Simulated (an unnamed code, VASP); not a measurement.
## Be2S3 in VASP and in the unnamed code

```
CELL_PARAMETERS angstrom
-2.23482 3.33870 3.21178
2.23482 -3.33870 3.21178
2.23482 3.33870 -3.21178
ATOMIC_POSITIONS crystal
Be 0.83534 0.33534 0.50000
Be 0.16466 0.66466 0.50000
S 0.25431 0.50000 0.75431
S 0.74569 0.50000 0.24569
S 0.00000 0.00000 0.00000
```

Alike in both runs: functional PBE; k mesh 5 × 5 × 5; occupations gaussian, width 0.2 eV; no spin polarisation.

The unnamed code relaxed the structure, and its values are those at the end. VASP's run is a single point on that final structure, the one shown.

|  | VASP | unnamed code |
| --- | --- | --- |
| version | VASP 6.6.1 | unnamed code |
| potentials or method | VASP PAW PBE potentials, release 64 (Be, S) | scalar-relativistic, plane waves, PAW |
| plane-wave cutoff (eV) | 600 | 420 |
| valence electrons in the cell | 22 | 22 |

|  | VASP | unnamed code | unnamed code less VASP |
| --- | --- | --- | --- |
| gap on the k mesh at the Fermi level (eV) | none | none | - |
| pressure (GPa) | 0.2 | 0.2 | -0.01 |
| rms of the force components (eV/Å) | 0.008 | 0.008 | +0.0002 |

A gap of «none» marks a metal or a gap that the smearing closes. With one functional, cell and mesh, what is left measures potentials, basis and numerics.

Time and hardware:

|  | VASP | unnamed code |
| --- | --- | --- |
| wall time | not given | 28 s |
| run on | 1 core | 1 thread |
| processor | Intel Xeon (Emerald Rapids) | Intel Xeon Platinum 8488C (Sapphire Rapids) |
| launch command | `mpirun -np 1 vasp_std > vasp.out` | `dft run input.yaml --threads 1 --pin off --max-ram 2560MiB --backend cpu --events-out ev --progress --plain --runs-dir out` |

Each time is that of a single run on a shared host, so it is rough. The unnamed code's time covers its whole relaxation, of 16 steps. The unnamed code was a development build. These times show the scale of the cost.
